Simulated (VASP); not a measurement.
# GaSi3 (Pm-3n) in VASP: single point with PBEsol

Aim: the single point of GaSi3 with PBEsol.

Program: VASP 6.6.1. These are calculated values, not measurements. Logs are shortened: lines on timing, memory, paths and dates and some standing lists are left out, and cuts for length are marked.

## 1. The cell of the first run

It takes space group Pm-3n (No. 223, cubic). The conventional cell has a = 4.904 Å, b = 4.904 Å, c = 4.904 Å, α = 90.00°, β = 90.00°, γ = 90.00°. Ga (site symmetry m-3) has 12 Si at 2.74 Å within 3.6 Å. Within 3.2 Å of Si (site symmetry -4m2) lie 10 Si at 2.45 to 3.00 Å and 4 Ga at 2.74 Å.

## 2. Single point, PBEsol

The input, POSCAR:

```
GaSi3
1.0
    4.9040080000      0.0000000000      0.0000000000
    0.0000000000      4.9040080000      0.0000000000
    0.0000000000      0.0000000000      4.9040080000
Ga Si
2 6
Direct
    0.0000000000      0.0000000000      0.0000000000
    0.5000000000      0.5000000000      0.5000000000
    0.2500000000      0.0000000000      0.5000000000
    0.5000000000      0.7500000000      0.0000000000
    0.7500000000      0.0000000000      0.5000000000
    0.5000000000      0.2500000000      0.0000000000
    0.0000000000      0.5000000000      0.7500000000
    0.0000000000      0.5000000000      0.2500000000
```

The input, INCAR.step1:

```
PREC     = Accurate       # precision mode
ENCUT    = 400            # plane-wave cutoff, eV
EDIFF    = 1E-6           # SCF threshold, eV
ISMEAR   = -1             # smearing method
SIGMA    = 0.1            # smearing width, eV
LREAL    = False          # projectors in reciprocal space
LASPH    = True           # aspherical terms in the spheres
NELM     = 120            # most SCF steps
ALGO     = Normal         # electronic algorithm
ISIF     = 2              # what is computed and relaxed
LWAVE    = False          # write WAVECAR
LCHARG   = True           # write CHGCAR
GGA      = PS             # functional
NBANDS   = 35             # bands
GGA_COMPAT= False        
NEDOS    = 2001           # points of the DOS
LORBIT   = 11             # projections on sites
```

The input, KPOINTS.step1:

```
Automatic mesh
0
Gamma
  7 7 7
```

The input, INCAR.step2:

```
PREC     = Accurate       # precision mode
ENCUT    = 400            # plane-wave cutoff, eV
EDIFF    = 1E-6           # SCF threshold, eV
ISMEAR   = -5             # smearing method
SIGMA    = 0.1            # smearing width, eV
LREAL    = False          # projectors in reciprocal space
LASPH    = True           # aspherical terms in the spheres
NELM     = 120            # most SCF steps
ALGO     = Normal         # electronic algorithm
ISIF     = 2              # what is computed and relaxed
LWAVE    = False          # write WAVECAR
LCHARG   = False          # write CHGCAR
GGA      = PS             # functional
LORBIT   = 11             # projections on sites
NBANDS   = 35             # bands
NEDOS    = 1001           # points of the DOS
ICHARG   = 11             # starting density
GGA_COMPAT= False
```

The input, KPOINTS.step2:

```
Automatic mesh
0
Gamma
  11 11 11
```

Potentials or basis: VASP PAW PBE potentials, release 64 (Ga_d, Si).

Command:

```bash
> cat potpaw_PBE.64/Ga_d/POTCAR potpaw_PBE.64/Si/POTCAR > POTCAR
> cp INCAR.step1 INCAR
> cp KPOINTS.step1 KPOINTS
> mpirun -np 1 vasp_std > vasp.out
> cp INCAR.step2 INCAR
> cp KPOINTS.step2 KPOINTS
> mpirun -np 1 vasp_std > vasp.out
```

OUTCAR:

```text
PREC = Accurate
   ENCUT = 400
   EDIFF = 1E-6
   ISMEAR = -5
   LREAL = False
   LASPH = True
   NELM = 120
   ISIF = 2
   GGA = PS
   LORBIT = 11
   ICHARG = 11

 ion  position               nearest neighbor table
   1  0.000  0.000  0.000-   3 2.74   4 2.74   5 2.74   6 2.74   7 2.74   8 2.74   3 2.74   5 2.74
                             7 2.74   8 2.74   4 2.74   6 2.74
   2  0.500  0.500  0.500-   3 2.74   4 2.74   5 2.74   6 2.74   7 2.74   8 2.74   4 2.74   6 2.74
                             3 2.74   5 2.74   7 2.74   8 2.74
   3  0.250  0.000  0.500-   5 2.45   5 2.45   1 2.74   1 2.74   2 2.74   2 2.74   8 3.00   4 3.00
                             4 3.00   6 3.00   6 3.00   7 3.00   8 3.00   7 3.00
   4  0.500  0.750  0.000-   6 2.45   6 2.45   1 2.74   2 2.74   2 2.74   1 2.74   8 3.00   5 3.00
                             3 3.00   5 3.00   3 3.00   7 3.00   7 3.00   8 3.00
   5  0.750  0.000  0.500-   3 2.45   3 2.45   1 2.74   1 2.74   2 2.74   2 2.74   8 3.00   4 3.00
                             4 3.00   6 3.00   6 3.00   7 3.00   8 3.00   7 3.00
   6  0.500  0.250  0.000-   4 2.45   4 2.45   1 2.74   2 2.74   2 2.74   1 2.74   8 3.00   3 3.00
                             3 3.00   5 3.00   5 3.00   7 3.00   7 3.00   8 3.00
   7  0.000  0.500  0.750-   8 2.45   8 2.45   1 2.74   2 2.74   1 2.74   2 2.74   3 3.00   4 3.00
                             5 3.00   3 3.00   5 3.00   6 3.00   4 3.00   6 3.00
   8  0.000  0.500  0.250-   7 2.45   7 2.45   1 2.74   2 2.74   1 2.74   2 2.74   3 3.00   4 3.00
                             5 3.00   3 3.00   5 3.00   6 3.00   4 3.00   6 3.00

  LATTYP: Found a simple cubic cell.
 ALAT       =     4.9040080000

  Lattice vectors:

 A1 = (   4.9040080000,   0.0000000000,   0.0000000000)
 A2 = (   0.0000000000,   4.9040080000,   0.0000000000)
 A3 = (   0.0000000000,   0.0000000000,   4.9040080000)

Analysis of symmetry for initial positions (statically):
=====================================================================
 Subroutine PRICEL returns:
 Original cell was already a primitive cell.

 Routine SETGRP: Setting up the symmetry group for a
 simple cubic supercell.

 Subroutine GETGRP returns: Found 48 space group operations
 (whereof 24 operations were pure point group operations)
 out of a pool of 48 trial point group operations.

The static configuration has the point symmetry T_h .
 The point group associated with its full space group is O_h .

Analysis of symmetry for dynamics (positions and initial velocities):
=====================================================================
 Subroutine PRICEL returns:
 Original cell was already a primitive cell.

 Routine SETGRP: Setting up the symmetry group for a
 simple cubic supercell.

 Subroutine GETGRP returns: Found 48 space group operations
 (whereof 24 operations were pure point group operations)
 out of a pool of 48 trial point group operations.

[... 140 lines left out ...]
   GGA     = PS    functional components
   LHFCALC =     F    Hartree Fock is set to
   AEXX    =    0.0000 exact exchange contribution
   IVDW    =     0    specifies the selected vdW correction
   LEPSILON=     F    determine dielectric tensor
   LRPA    =     F    only Hartree local field effects (RPA)
 non-spin polarized calculation
 Fermi weights with tetrahedron method with Bloechl corrections
  energy-cutoff  :      400.00
  volume of cell :      117.94
 maximum number of plane-waves:      2188
 NGX is ok and might be reduce to    32

 number of electron      50.0000043 magnetization

 Free energy of the ion-electron system (eV)
  ---------------------------------------------------
  ext. energy  EPLUGINS =         0.00000000
  ---------------------------------------------------
  free energy    TOTEN  =       -37.57616750 eV

  energy without entropy =      -37.57616750  energy(sigma->0) =      -37.57616750

 E-fermi :   9.4140     XC(G=0): -11.4857

 val. band max:        9.5830169186   @ k =   0.4545   0.4545   0.0000
 cond. band min:       9.1568389316   @ k =   0.0909   0.0000   0.0000
 fundamental gap:     -0.4261779870
 Fermi energy:         9.4140479540

 k-point     1 :       0.0000    0.0000    0.0000
  band No.  band energies     occupation
      1      -5.6360      2.00000
      2      -5.6360      2.00000
      3      -5.5759      2.00000
      4      -5.5759      2.00000
      5      -5.5737      2.00000
      6      -5.5737      2.00000
[... 901 lines left out ...]
     34      13.2083      0.00000
     35      14.8578      0.00000

 [... further k-points ...]

------------------------ aborting loop because EDIFF is reached ----------------------------------------

  FORCE on cell =-STRESS in cart. coord.  units (eV):
  Direction    XX          YY          ZZ          XY          YZ          ZX
  --------------------------------------------------------------------------------------
  -------------------------------------------------------------------------------------
  Total        3.1576649      3.1576649      3.1576649     -0.0000000      0.0000000      0.0000000
  in kB       42.8966234     42.8966234     42.8966234     -0.0000000      0.0000000      0.0000000
  external PRESSURE =      42.8966234 kB  Pullay stress =       0.0000000 kB

 VOLUME and BASIS-vectors are now :
 -----------------------------------------------------------------------------
  energy-cutoff  :      400.00
  volume of cell :      117.94
      direct lattice vectors                 reciprocal lattice vectors
     4.904008000  0.000000000  0.000000000     0.203914839  0.000000000  0.000000000
     0.000000000  4.904008000  0.000000000     0.000000000  0.203914839  0.000000000
     0.000000000  0.000000000  4.904008000     0.000000000  0.000000000  0.203914839

 POSITION                                       TOTAL-FORCE (eV/Angst)
 -----------------------------------------------------------------------------------
      0.00000      0.00000      0.00000         0.000000      0.000000      0.000000
      2.45200      2.45200      2.45200         0.000000      0.000000      0.000000
      1.22600      0.00000      2.45200         0.000000      0.000000      0.000000
      2.45200      3.67801      0.00000         0.000000      0.000000     -0.000000
      3.67801      0.00000      2.45200        -0.000000     -0.000000     -0.000000
      2.45200      1.22600      0.00000        -0.000000      0.000000      0.000000
      0.00000      2.45200      3.67801         0.000000      0.000000      0.000000
      0.00000      2.45200      1.22600        -0.000000      0.000000      0.000000
 -----------------------------------------------------------------------------------
    total drift:                               -0.000000      0.000000     -0.000000

  FREE ENERGIE OF THE ION-ELECTRON SYSTEM (eV)
  ---------------------------------------------------
  free  energy   TOTEN  =       -37.5761675003 eV

  energy  without entropy=      -37.5761675003  energy(sigma->0) =      -37.57616750

 total charge

# of ion       s       p       d       tot
------------------------------------------
    1        0.959   0.714  10.038  11.711
    2        0.959   0.714  10.038  11.711
    3        0.857   0.708   0.000   1.565
    4        0.857   0.708   0.000   1.565
    5        0.857   0.708   0.000   1.565
    6        0.857   0.708   0.000   1.565
    7        0.857   0.708   0.000   1.565
    8        0.857   0.708   0.000   1.565
--------------------------------------------------
tot          7.062   5.675  20.076  32.812
```

It took 2.6 min on 1 thread of Intel Xeon 8481C, shared host; peak memory 0.25 GiB.

Results:

```
Valence electrons inside the program's atomic spheres : Ga 11.71; Si 1.56
```

Caveat: the PAW data sets were made with another functional, which shifts forces and pressure a little.
